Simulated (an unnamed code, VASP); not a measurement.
One calculation of NbIn2S3, two programs

Contents of INCAR:

```
PREC     = Accurate       # precision mode
ENCUT    = 520            # plane-wave cutoff, eV
EDIFF    = 1E-6           # SCF threshold, eV
ISMEAR   = 0              # smearing method
SIGMA    = 0.1            # smearing width, eV
LREAL    = False          # projectors in reciprocal space
LASPH    = True           # aspherical terms in the spheres
NELM     = 150            # most SCF steps
ALGO     = Normal         # electronic algorithm
ISIF     = 2              # what is computed and relaxed
LWAVE    = False          # write WAVECAR
LCHARG   = True           # write CHGCAR
ISPIN    = 2              # spin polarisation
MAGMOM   = 2.72 0.01 0.01 0.14 0.14 0.14 # initial moments
LORBIT   = 11             # projections on sites
LMAXMIX  = 4              # l up to which the mixer works
GGA      = PE             # functional
LELF     = True           # ELF
LVHAR    = True         
NBANDS   = 42             # bands
```

The input KPOINTS:

```
Automatic mesh
0
Gamma
  3 3 4
```

File POSCAR:

```
NbIn2S3
1.0
    6.0273828200      0.0000000000      0.0000000000
   -3.0136914100      5.2198666400      0.0000000000
    0.0000000000      0.0000000000      4.4517141100
Nb In S
1 2 3
Direct
    0.0000000000      0.0000000000      0.1926302600
    0.6666666700      0.3333333300      0.4961477200
    0.3333333300      0.6666666700      0.4961477200
    0.0000000000      0.5000000000      0.9950230700
    0.5000000000      0.0000000000      0.9950230700
    0.5000000000      0.5000000000      0.9950230700
```

Input for the unnamed code:

```yaml
crystal:
  lattice:
    - [6.02738282, 0.0, 0.0]
    - [-3.01369141, 5.21986664, 0.0]
    - [0.0, 0.0, 4.45171411]
  atoms:
    - { symbol: Nb, position: [0.0, 0.0, 0.19263026] }
    - { symbol: In, position: [0.66666667, 0.33333333, 0.49614772] }
    - { symbol: In, position: [0.33333333, 0.66666667, 0.49614772] }
    - { symbol: S, position: [0.0, 0.5, 0.99502307] }
    - { symbol: S, position: [0.5, 0.0, 0.99502307] }
    - { symbol: S, position: [0.5, 0.5, 0.99502307] }
basis:
  ecutwfc: 420
kpoints:
  mp_grid: { grid: [3, 3, 4] }
hamiltonian:
  xc: pbe
scf:
  occupations: { method: gaussian, width: 0.1 }
  lower_state_search: "off"
output:
  forces: true
  stress: true
  eigenvalues: true
  populations: true
magnetization:
  spin_polarized: true
```

Change from the starting cell: species swapped into the NaSn2Pd3 type (P6mm, No. 183).

Alike in both runs: task single point; functional PBE; k mesh 3 × 3 × 4; occupations gaussian, width 0.1 eV; collinear spin.

```csv
,VASP,unnamed code
version,VASP 6.6.1,unnamed code
potentials or method,"VASP PAW PBE potentials, release 64 (Nb_sv, In_d, S)","scalar-relativistic, plane waves, PAW"
plane-wave cutoff (eV),520,420
valence electrons in the cell,57,57
```

|  | VASP | unnamed code | unnamed code less VASP |
| --- | --- | --- | --- |
| gap on the k mesh at the Fermi level (eV) | none | none | - |
| pressure (GPa) | -0.4 | -0.3 | +0.06 |
| traceless stress, the component that is largest in VASP (GPa) | 0.60 | 0.59 | -0.011 |
| rms of the force components (eV/Å) | 0.361 | 0.360 | -0.0004 |
| net moment per atom (μB) | 0.66 | 0.65 | -0.001 |
| size of the moment on the site where the two differ most (μB) | 2.27 | 2.47 | +0.202 |

Site moments also hang on the region over which each program counts them. Atom by atom the forces differ by 0.001 eV/Å (rms over components). A gap of «none» marks a metal or a gap that the smearing closes. The unnamed code's warnings: no starting moments.

The k mesh is coarse, so the values compare programs but aren't converged.

Time and hardware:

|  | unnamed code | VASP |
| --- | --- | --- |
| wall time | 11 s | not given |
| run on | 1 thread | 1 core |
| processor | Arm Neoverse V2 | AMD EPYC 7R32 (Zen 2) |
| launch command | `dft run input.yaml --threads 1 --pin off --max-ram 2560MiB --backend cpu --events-out ev --progress --plain --runs-dir out` | `mpirun -np 1 vasp_std > vasp.out` |

Each time is that of a single run on a host shared with other jobs, which can slow it. A time includes anything else that the run computed. The unnamed code was a development build. These times show the scale of the cost.
